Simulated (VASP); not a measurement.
# Co (Fd-3m) in VASP: further runs

Co is run at these levels: PBE; tasks: relaxation of cell and atoms, single point.

Program: VASP 6.6.1. These are calculated values, not measurements. Logs are shortened: lines on timing, memory, paths and dates and some standing lists are left out, and cuts for length are marked.

**1. The cell of the first run**

The structure is cubic, space group Fd-3m (No. 227). Conventional cell: a = 4.627 Å, b = 4.627 Å, c = 4.627 Å, α = 90.00°, β = 90.00°, γ = 90.00°. Co (site symmetry -43m) has 4 Co at 2.00 Å within 2.7 Å.

This isn't the form of Co at room conditions, which is hcp.

**2. Relaxation of cell and atoms, PBE**

File INCAR:

```
SYSTEM = Co
  ALGO = Normal
  EDIFF = 1E-7
  EDIFFG = -0.04
  ENCUT = 690
  GGA = PE
  GGA_COMPAT = .FALSE.
  IBRION = 2
  ISIF = 3
  ISMEAR = 0
  LASPH = .TRUE.
  LCHARG = .FALSE.
  LREAL = .FALSE.
  LWAVE = .FALSE.
  NELM = 120
  NELMIN = 4
  NSW = 90
  PREC = Accurate
  SIGMA = 0.1
```

File KPOINTS:

```
k-points
0
G
  6 6 6
  0 0 0
```

File POSCAR:

```
Co
1.0
    0.0000000000      2.3137151500      2.3137151500
    2.3137151500      0.0000000000      2.3137151500
    2.3137151500      2.3137151500      0.0000000000
Co
2
Direct
    0.5000000000      0.5000000000      0.5000000000
    0.7500000000      0.7500000000      0.7500000000
```

Potentials or basis: VASP PAW PBE potentials, release 64 (Co_sv).

Run with:

```
$ cat potpaw_PBE.64/Co_sv/POTCAR > POTCAR
$ mpirun -np 1 vasp_std > vasp.out
```

OUTCAR:

```text
SYSTEM = Co
   EDIFF = 1E-7
   EDIFFG = -0.04
   ENCUT = 690
   GGA = PE
   IBRION = 2
   ISIF = 3
   ISMEAR = 0
   LASPH = .TRUE.
   LREAL = .FALSE.
   NELM = 120
   NELMIN = 4
   NSW = 90
   PREC = Accurate

 ion  position               nearest neighbor table
   1  0.500  0.500  0.500-   2 2.00   2 2.00   2 2.00   2 2.00
   2  0.750  0.750  0.750-   1 2.00   1 2.00   1 2.00   1 2.00

  LATTYP: Found a face centered cubic cell.
 ALAT       =     4.6274303000

  Lattice vectors:

 A1 = (   0.0000000000,   2.3137151500,   2.3137151500)
 A2 = (   2.3137151500,   0.0000000000,   2.3137151500)
 A3 = (   2.3137151500,   2.3137151500,   0.0000000000)

Analysis of symmetry for initial positions (statically):
=====================================================================
 Subroutine PRICEL returns:
 Original cell was already a primitive cell.

 Routine SETGRP: Setting up the symmetry group for a
 face centered cubic supercell.

 Subroutine GETGRP returns: Found 48 space group operations
 (whereof 24 operations were pure point group operations)
 out of a pool of 48 trial point group operations.

The static configuration has the point symmetry T_d .
 The point group associated with its full space group is O_h .

Analysis of symmetry for dynamics (positions and initial velocities):
=====================================================================
 Subroutine PRICEL returns:
 Original cell was already a primitive cell.

 Routine SETGRP: Setting up the symmetry group for a
 face centered cubic supercell.

 Subroutine GETGRP returns: Found 48 space group operations
 (whereof 24 operations were pure point group operations)
 out of a pool of 48 trial point group operations.

The dynamic configuration has the point symmetry T_d .
 The point group associated with its full space group is O_h .

 Subroutine INISYM returns: Found 48 space group operations
 (whereof 24 operations are pure point group operations),
 and found     1 'primitive' translations

----------------------------------------------------------------------------------------

                                     Primitive cell

  volume of cell :      24.7719

  direct lattice vectors                    reciprocal lattice vectors
     0.000000000  2.313715150  2.313715150    -0.216102661  0.216102661  0.216102661
     2.313715150  0.000000000  2.313715150     0.216102661 -0.216102661  0.216102661
     2.313715150  2.313715150  0.000000000     0.216102661  0.216102661 -0.216102661

  length of vectors
     3.272087345  3.272087345  3.272087345     0.374300788  0.374300788  0.374300788

  position of ions in fractional coordinates (direct lattice)
     0.500000000  0.500000000  0.500000000
     0.750000000  0.750000000  0.750000000

  ion indices of the primitive-cell ions
   primitive index   ion index
                 1           1
                 2           2

----------------------------------------------------------------------------------------

 KPOINTS: k-points

Automatic generation of k-mesh.
 Grid dimensions read from file:
 generate k-points for:    6    6    6

 Generating k-lattice:

  Cartesian coordinates                     Fractional coordinates (reciprocal lattice)
    -0.036017110  0.036017110  0.036017110     0.166666667  0.000000000  0.000000000
     0.036017110 -0.036017110  0.036017110     0.000000000  0.166666667  0.000000000
     0.036017110  0.036017110 -0.036017110     0.000000000  0.000000000  0.166666667

  Length of vectors
     0.062383465  0.062383465  0.062383465

  Shift w.r.t. Gamma in fractional coordinates (k-lattice)
     0.000000000  0.000000000  0.000000000

 Subroutine IBZKPT returns following result:
 ===========================================

 Found     16 irreducible k-points:

 Following reciprocal coordinates:
            Coordinates               Weight
  0.000000  0.000000  0.000000      1.000000
  0.166667  0.000000  0.000000      8.000000
  0.333333  0.000000  0.000000      8.000000
  0.500000  0.000000  0.000000      4.000000
  0.166667  0.166667  0.000000      6.000000
  0.333333  0.166667  0.000000     24.000000
[... 8 lines left out ...]
 -0.333333  0.333333  0.166667     24.000000
 -0.333333  0.500000  0.166667     12.000000
   k-points           NKPTS =     16   k-points in BZ     NKDIM =     16   number of bands    NBANDS=     21
   number of dos      NEDOS =    301   number of ions     NIONS =      2
   total plane-waves  NPLWV =  21952
   dimension x,y,z NGX =    28 NGY =   28 NGZ =   28
   dimension x,y,z NGXF=    56 NGYF=   56 NGZF=   56
   ions per type =               2
   NGX,Y,Z   is equivalent  to a cutoff of  14.23, 14.23, 14.23 a.u.
   NGXF,Y,Z  is equivalent  to a cutoff of  28.45, 28.45, 28.45 a.u.
 SYSTEM =  Co
   PREC   = accura    normal or accurate (medium, high low for compatibility)
   ISTART =      0    job   : 0-new  1-cont  2-samecut
   ICHARG =      2    charge: 1-file 2-atom 10-const
   ISPIN  =      1    spin polarized calculation?
   LNONCOLLINEAR =      F non collinear calculations
   LSORBIT =      F    spin-orbit coupling
   LASPH  =      T    aspherical Exc in radial PAW
   ENCUT  =  690.0 eV  50.71 Ry    7.12 a.u.   7.01  7.01  7.01*2*pi/ulx,y,z
   NELM   =    120;   NELMIN=  4; NELMDL= -5     # of ELM steps
   EDIFF  = 0.1E-06   stopping-criterion for ELM
   LREAL  =      F    real-space projection
   EDIFFG = -.4E-01   stopping-criterion for IOM
   NSW    =     90    number of steps for IOM
   IBRION =      2    ionic relax: 0-MD 1-quasi-New 2-CG
   NFREE  =      1    steps in history (QN), initial steepest desc. (CG)
   ISIF   =      3    stress and relaxation
   ISYM   =      2    0-nonsym 1-usesym 2-fastsym
   POTIM  = 0.5000    time-step for ionic-motion
   TEBEG  =    0.0;   TEEND  =   0.0 temperature during run
   PSTRESS=    0.0 pullay stress
   NELECT =      34.0000    total number of electrons
   NUPDOWN=      -1.0000    fix difference up-down
   EMIN   =  10.00;   EMAX   =-10.00  energy-range for DOS
   EFERMI =   0.00;   METHOD = LEGACY
   ISMEAR =     0;   SIGMA  =   0.10  broadening in eV -4-tet -1-fermi 0-gaus
   EFERMI_NEDOS =   21; number of points for ismear=-14 and -15
   IALGO  =     38    algorithm
   IMIX   =      4    mixing-type and parameters
     AMIX     =   0.40;   BMIX     =  1.00
     AMIX_MAG =   1.60;   BMIX_MAG =  1.00
  volume/ion in A,a.u.               =      12.39        83.58
  Fermi-wavevector in a.u.,A,eV,Ry     =   1.819343  3.438060 45.035405  3.310009
  Thomas-Fermi vector in A             =   2.876148
   LORBIT       =      0    0 simple, 1 ext, 2 COOP (PROOUT), +10 PAW based schemes
   GGA     = PE    functional components
   LHFCALC =     F    Hartree Fock is set to
   AEXX    =    0.0000 exact exchange contribution
   IVDW    =     0    specifies the selected vdW correction
   LEPSILON=     F    determine dielectric tensor
   LRPA    =     F    only Hartree local field effects (RPA)
 conjugate gradient relaxation of ions
 non-spin polarized calculation
 Gauss-broadening in eV      SIGMA  =   0.10
  energy-cutoff  :      690.00
  volume of cell :       24.77
 maximum number of plane-waves:      1034
   NGX = 13   NGY = 13   NGZ = 13

--------------------------------------- Ionic step        1  -------------------------------------------

 number of electron      33.9999976 magnetization

 Free energy of the ion-electron system (eV)
  ---------------------------------------------------
  ext. energy  EPLUGINS =         0.00000000
  ---------------------------------------------------
  free energy    TOTEN  =       -11.05044151 eV

  energy without entropy =      -11.03746742  energy(sigma->0) =      -11.04395446

 E-fermi :  10.2143     XC(G=0): -12.7582

 val. band max:       10.1372806150   @ k =   0.5000   0.3333   0.1667
 cond. band min:      10.2477420135   @ k =  -0.1667   0.1667   0.0000
 fundamental gap:      0.1104613984
 Fermi energy:        10.2143110434

 k-point     1 :       0.0000    0.0000    0.0000
  band No.  band energies     occupation
      1     -85.5745      2.00000
      2     -85.1119      2.00000
      3     -49.0003      2.00000
      4     -49.0003      2.00000
      5     -49.0003      2.00000
      6     -48.3285      2.00000
[... 13 lines left out ...]
     20      25.2450      0.00000
     21      25.2494      0.00000

 k-point     2 :       0.1667    0.0000    0.0000
  band No.  band energies     occupation
      1     -85.5519      2.00000
      2     -85.1350      2.00000
      3     -49.0212      2.00000
      4     -49.0212      2.00000
      5     -48.9984      2.00000
      6     -48.3344      2.00000
[... 13 lines left out ...]
     20      19.7075      0.00000
     21      23.2892      0.00000
[... 411 lines left out ...]
  FORCE on cell =-STRESS in cart. coord.  units (eV):
  Direction    XX          YY          ZZ          XY          YZ          ZX
  --------------------------------------------------------------------------------------
  -------------------------------------------------------------------------------------
  Total       -0.1852131     -0.1852131     -0.1852131      0.0000000     -0.0000000      0.0000000
  in kB      -10.0731112    -10.0731112    -10.0731112      0.0000000     -0.0000000      0.0000000
  external PRESSURE =     -10.0731112 kB  Pullay stress =       0.0000000 kB

 VOLUME and BASIS-vectors are now :
 -----------------------------------------------------------------------------
  energy-cutoff  :      690.00
  volume of cell :       29.46
      direct lattice vectors                 reciprocal lattice vectors
     0.000000000  2.451298612  2.451298612    -0.203973517  0.203973517  0.203973517
     2.451298612 -0.000000000  2.451298612     0.203973517 -0.203973517  0.203973517
     2.451298612  2.451298612 -0.000000000     0.203973517  0.203973517 -0.203973517

 POSITION                                       TOTAL-FORCE (eV/Angst)
 -----------------------------------------------------------------------------------
      2.45130      2.45130      2.45130         0.000000      0.000000      0.000000
      3.67695      3.67695      3.67695        -0.000000     -0.000000     -0.000000
 -----------------------------------------------------------------------------------
    total drift:                                0.000000      0.000000      0.000000

  FREE ENERGIE OF THE ION-ELECTRON SYSTEM (eV)
  ---------------------------------------------------
  free  energy   TOTEN  =       -11.4853593025 eV

  energy  without entropy=      -11.4654824284  energy(sigma->0) =      -11.47542087

--------------------------------------- Ionic step        4  -------------------------------------------

 number of electron      34.0000015 magnetization

 Free energy of the ion-electron system (eV)
  ---------------------------------------------------
  ext. energy  EPLUGINS =         0.00000000
  ---------------------------------------------------
  free energy    TOTEN  =       -11.48596702 eV

  energy without entropy =      -11.46631311  energy(sigma->0) =      -11.47614007

 E-fermi :   7.8230     XC(G=0): -11.7924

 val. band max:        7.7745670802   @ k =   0.5000   0.3333   0.1667
 cond. band min:       7.8323821938   @ k =  -0.1667   0.1667   0.0000
 fundamental gap:      0.0578151135
 Fermi energy:         7.8230053340

 k-point     1 :       0.0000    0.0000    0.0000
  band No.  band energies     occupation
      1     -87.5192      2.00000
      2     -87.2673      2.00000
      3     -50.8973      2.00000
      4     -50.8973      2.00000
      5     -50.8973      2.00000
      6     -50.4792      2.00000
[... 13 lines left out ...]
     20      21.1964      0.00000
     21      21.1964      0.00000

 k-point     2 :       0.1667    0.0000    0.0000
  band No.  band energies     occupation
      1     -87.5068      2.00000
      2     -87.2798      2.00000
      3     -50.9102      2.00000
      4     -50.9102      2.00000
      5     -50.8957      2.00000
      6     -50.4846      2.00000
[... 13 lines left out ...]
     20      16.2051      0.00000
     21      19.3914      0.00000
[... 339 lines left out ...]
  FORCE on cell =-STRESS in cart. coord.  units (eV):
  Direction    XX          YY          ZZ          XY          YZ          ZX
  --------------------------------------------------------------------------------------
  -------------------------------------------------------------------------------------
  Total       -0.0355029     -0.0355029     -0.0355029      0.0000000      0.0000000      0.0000000
  in kB       -1.9413649     -1.9413649     -1.9413649      0.0000000      0.0000000      0.0000000
  external PRESSURE =      -1.9413649 kB  Pullay stress =       0.0000000 kB

 VOLUME and BASIS-vectors are now :
 -----------------------------------------------------------------------------
  energy-cutoff  :      690.00
  volume of cell :       29.30
      direct lattice vectors                 reciprocal lattice vectors
     0.000000000  2.446877871  2.446877871    -0.204342034  0.204342034  0.204342034
     2.446877871 -0.000000000  2.446877871     0.204342034 -0.204342034  0.204342034
     2.446877871  2.446877871 -0.000000000     0.204342034  0.204342034 -0.204342034

 POSITION                                       TOTAL-FORCE (eV/Angst)
 -----------------------------------------------------------------------------------
      2.44688      2.44688      2.44688         0.000000      0.000000      0.000000
      3.67032      3.67032      3.67032        -0.000000     -0.000000     -0.000000
 -----------------------------------------------------------------------------------
    total drift:                                0.000000      0.000000      0.000000

  FREE ENERGIE OF THE ION-ELECTRON SYSTEM (eV)
  ---------------------------------------------------
  free  energy   TOTEN  =       -11.4859670195 eV

  energy  without entropy=      -11.4663131120  energy(sigma->0) =      -11.47614007

 reached required accuracy - stopping structural energy minimisation
```

Wall time 58 s (1 thread of Intel Xeon Platinum 8488C (Sapphire Rapids), shared host); peak memory 0.15 GiB.

What came out:

| Property | Result |
| --- | --- |
| Free energy | -11.4860 eV |
| Relaxed volume | 14.65 Å³/atom |
| Relaxed cell | a = 3.460 Å, b = 3.460 Å, c = 3.460 Å, α = 60.00°, β = 60.00°, γ = 60.00° |
| Space group after relaxing (to 0.1 Å) | Fd-3m (No. 227) |
| Energy gained by relaxing | 217.8 meV/atom |
| Ionic steps | 4 |
| Pressure after relaxing | -0.2 GPa |
| Band gap on the k mesh | zero (bands 17 and 18 overlap by 0.71 eV) |

The path:
| step | energy change (eV) | largest force (eV/Å) | pressure (GPa) | volume (Å³) |
| --- | --- | --- | --- | --- |
| 1 | 0.0000 | 0.0000 | 36.08 | 24.77 |
| 2 | 0.0684 | 0.0000 | -18.79 | 36.18 |
| 3 | -0.4349 | 0.0000 | -1.01 | 29.46 |
| 4 | -0.4355 | 0.0000 | -0.19 | 29.30 |

Final structure:
```
CELL_PARAMETERS angstrom
0.00000 2.44688 2.44688
2.44688 0.00000 2.44688
2.44688 2.44688 0.00000
ATOMIC_POSITIONS crystal
Co 0.50000 0.50000 0.50000
Co 0.75000 0.75000 0.75000
```

Levels at points of the mesh, in eV from the Fermi level:
| k point | band 13 | band 14 | band 15 | band 16 | band 17 | band 18 | band 19 | band 20 | band 21 |
| --- | --- | --- | --- | --- | --- | --- | --- | --- | --- |
| (0.00, 0.00, 0.00) | -2.94 | -2.94 | -1.08 | -1.08 | -1.08 | 0.29 | 0.29 | 13.37 | 13.37 |
| (0.50, 0.00, 0.00) | -2.94 | -2.94 | -1.58 | -0.61 | -0.61 | 0.08 | 0.08 | 1.49 | 9.80 |
| (0.50, 0.50, 0.00) | -2.07 | -2.07 | -1.37 | -1.37 | 0.26 | 0.26 | 1.86 | 1.86 | 4.88 |

Caveat: the k points lie up to 0.37 Å⁻¹ apart in the final cell, too coarse for converged energies and pressures of a metal; the volume moved by over 15 % at a fixed basis, so the end points are rough; the run has no spin polarisation. Spin polarisation is off, so any magnetic state and its effect on volume and gap are missing.

(Part 1 of 2 ends here.)

The gap in the log of VASP goes by the Fermi energy; the results here count the filled bands.